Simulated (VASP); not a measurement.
# TePtS in VASP: further runs, part 2 of 2

VASP 6.6.1. The steps go on from the part before.

### Step 4. Single point, HSE06

POSCAR reads:

```
TePtS
1.0
    3.8619408719      0.0000000000      0.0000000000
   -1.9309704359      3.3445389030      0.0000000000
    0.0000000000      0.0000000000     30.5757022432
Pt S Te
1 1 1
Direct
    0.3333333333      0.6666666667      0.2940919642
    0.6666666667      0.3333333333      0.3376786564
    0.6666666667      0.3333333333      0.2512835047
```

INCAR.step1 reads:

```
SYSTEM = TePtS
PREC = Accurate
ENCUT = 520
EDIFF = 1E-5
ISMEAR = 0
SIGMA = 0.01
LREAL = .False.
LASPH = .True.
NELM = 80
ALGO = Normal
ISIF = 2
LWAVE = .True.
LDIPOL = .True.
IDIPOL = 3
DIPOL = 0.5 0.5 0.294
NBANDS = 18
GGA = PE
LUSENCCL = .False.
```

INCAR.step2 reads:

```
SYSTEM = TePtS
PREC = Accurate
ENCUT = 520
EDIFF = 1E-7
ISMEAR = 0
SIGMA = 0.01
LREAL = .False.
LASPH = .True.
NELM = 80
ALGO = Normal
ISIF = 2
LWAVE = .False.
LCHARG = .True.
LDIPOL = .True.
IDIPOL = 3
DIPOL = 0.5 0.5 0.294
GGA = PE
LHFCALC = .True.
HFSCREEN = 0.2079
PRECFOCK = Normal
LELF = .True.
LVHAR = .True.
LVACPOTAV = .True.
NBANDS = 18
ISTART = 1
LUSENCCL = .False.
```

KPOINTS reads:

```
Automatic mesh
0
Gamma
  6 6 1
  0 0 0
```

Potentials or basis: VASP PAW PBE potentials, release 64 (Pt, S, Te).

Run with:

```
$ cat potpaw_PBE.64/Pt/POTCAR potpaw_PBE.64/S/POTCAR potpaw_PBE.64/Te/POTCAR > POTCAR
$ cp INCAR.step1 INCAR
$ mpirun -np 1 vasp_std > vasp.out
$ cp INCAR.step2 INCAR
$ mpirun -np 1 vasp_std > vasp.out
```

OUTCAR:

```text
SYSTEM = TePtS
   PREC = Accurate
   ENCUT = 520
   EDIFF = 1E-7
   ISMEAR = 0
   LREAL = .False.
   LASPH = .True.
   NELM = 80
   ISIF = 2
   GGA = PE
   LHFCALC = .True.
   HFSCREEN = 0.2079
   PRECFOCK = Normal
   ISTART = 1

 ion  position               nearest neighbor table
   1  0.333  0.667  0.294-   3 2.59   3 2.59   3 2.59   2 2.60   2 2.60   2 2.60
   2  0.667  0.333  0.338-   1 2.60   1 2.60   1 2.60   3 2.64
   3  0.667  0.333  0.251-   1 2.59   1 2.59   1 2.59   2 2.64

  LATTYP: Found a hexagonal cell.
 ALAT       =     3.8619408719
[... 335 lines left out ...]
  --------------------------------------------------------------------------------------
  -------------------------------------------------------------------------------------
  Total       -0.6647367     -0.6647367     -1.0346076     -0.0000000      0.0000000      0.0000000
  in kB       -2.6967576     -2.6967576     -4.1972797     -0.0000000      0.0000000      0.0000000
  external PRESSURE =      -3.1969317 kB  Pullay stress =       0.0000000 kB

 VOLUME and BASIS-vectors are now :
 -----------------------------------------------------------------------------
  energy-cutoff  :      520.00
  volume of cell :      394.93
      direct lattice vectors                 reciprocal lattice vectors
     3.861940872  0.000000000  0.000000000     0.258937160  0.149497439 -0.000000000
    -1.930970436  3.344538903  0.000000000     0.000000000  0.298994878  0.000000000
     0.000000000  0.000000000 30.575702243     0.000000000 -0.000000000  0.032705708

 POSITION                                       TOTAL-FORCE (eV/Angst)
 -----------------------------------------------------------------------------------
     -0.00000      2.22969      8.99207        -0.000000      0.000000      0.191139
      1.93097      1.11485     10.32476         0.000000     -0.000000     -0.484096
      1.93097      1.11485      7.68317         0.000000     -0.000000      0.292957
 -----------------------------------------------------------------------------------
    total drift:                                0.000000     -0.000000      0.000101

  FREE ENERGIE OF THE ION-ELECTRON SYSTEM (eV)
  ---------------------------------------------------
  free  energy   TOTEN  =       -15.9491380753 eV

  energy  without entropy=      -15.9491380753  energy(sigma->0) =      -15.94913808

 vacuum level on the upper side and lower side of the slab         2.874         1.102
```

OUTCAR.step1:

```text
SYSTEM = TePtS
   PREC = Accurate
   ENCUT = 520
   EDIFF = 1E-5
   ISMEAR = 0
   LREAL = .False.
   LASPH = .True.
   NELM = 80
   ISIF = 2
[... 356 lines left out ...]
      1.93097      1.11485     10.32476         0.000000     -0.000000      0.094657
      1.93097      1.11485      7.68317         0.000000      0.000000     -0.320091
 -----------------------------------------------------------------------------------
    total drift:                                0.000000     -0.000000      0.006964

  FREE ENERGIE OF THE ION-ELECTRON SYSTEM (eV)
  ---------------------------------------------------
  free  energy   TOTEN  =       -13.0388692551 eV

  energy  without entropy=      -13.0388692551  energy(sigma->0) =      -13.03886926

 vacuum level on the upper side and lower side of the slab         2.518         0.734
```

Wall time 3.8 min (1 × NVIDIA H100 80GB with 1 thread of AMD EPYC 7R13 (Zen 3), shared host); peak memory 1.4 GiB.

What came out:

| Quantity | Value |
| --- | --- |
| Free energy | -15.9491 eV |
| Largest force | 0.484 eV/Å |
| Band gap on the k mesh | 0.84 eV, indirect (least direct gap 1.20 eV) |

Forces on the atoms (eV/Å):
```
Pt   0.000  0.000  0.191
S    0.000  0.000 -0.484
Te   0.000  0.000  0.293
```

Levels at points of the mesh, in eV from the valence-band top:
| k point | band 9 | band 10 | band 11 | band 12 | band 13 | band 14 |
| --- | --- | --- | --- | --- | --- | --- |
| (0.00, 0.00, 0.00) | -0.33 | 0.00 | 0.00 | 1.76 | 1.76 | 2.74 |
| (0.50, 0.00, 0.00) | -2.96 | -2.20 | -2.17 | 2.00 | 2.14 | 3.70 |

Caveat: the PAW data sets were made with another functional, which shifts forces and pressure a little; spin-orbit coupling is left out, which moves the levels of the heavy elements.

### Step 5. Overview

| level | k mesh | grid for exact exchange (PRECFOCK) | screening parameter | gap on the mesh (eV) | largest force (eV/Å) |
| --- | --- | --- | --- | --- | --- |
| r2SCAN | 6 × 6 × 1 | - | - | 0.43 | 0.03 |
| PBE | 12 × 12 × 1 | - | - | 0.25 | 0.33 |
| HSE06 | 6 × 6 × 1 | Normal | 0.2079 1/Å | 0.84 | 0.48 |

Alike in all rows: task single point; potentials or basis VASP PAW PBE potentials, release 64 (Pt, S, Te); no spin polarisation; cell as given; cutoff (eV) 520; smearing gaussian 0.01 eV.

On the cell as given the gap runs from 0.25 eV (PBE) to 0.84 eV (HSE06); the meshes differ, which moves gaps too.

Caveats: spin-orbit coupling is left out, which moves the levels of the heavy elements; the PAW data sets were made with another functional, which shifts forces and pressure a little (some runs).

Absolute energies hang on the potentials; compare differences alone.
